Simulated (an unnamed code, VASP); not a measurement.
## Two plane-wave programs on TeS

```
Te S
1.0
     0.00000    3.12674    3.12674
     3.12674    0.00000    3.12674
     3.12674    3.12674    0.00000
Te S
1 1
Direct
  0.25000 0.25000 0.25000
  0.00000 0.00000 0.00000
```

Alike in both runs: task single point; functional r2SCAN; k mesh 9 × 9 × 9; occupations fermi-dirac, width 0.102 eV; no spin polarisation.

|  | VASP | unnamed code |
| --- | --- | --- |
| version | VASP 6.6.1 | unnamed code |
| potentials or method | VASP PAW PBE potentials, release 64 (Te, S) | PAW plane waves |
| plane-wave cutoff (eV) | 550 | 500 |
| valence electrons in the cell | 12 | 22 |

|  | VASP | unnamed code | unnamed code less VASP |
| --- | --- | --- | --- |
| pressure (GPa) | 3.9 | 4.0 | +0.07 |

VASP's potentials were made for PBE, not for r2SCAN. With one functional, cell and mesh, what is left measures potentials, basis and numerics. VASP's potentials hold 12 valence electrons a cell and the unnamed code's 22, so a difference there can come from the potentials and not from the codes.

Spin-orbit coupling is off throughout.
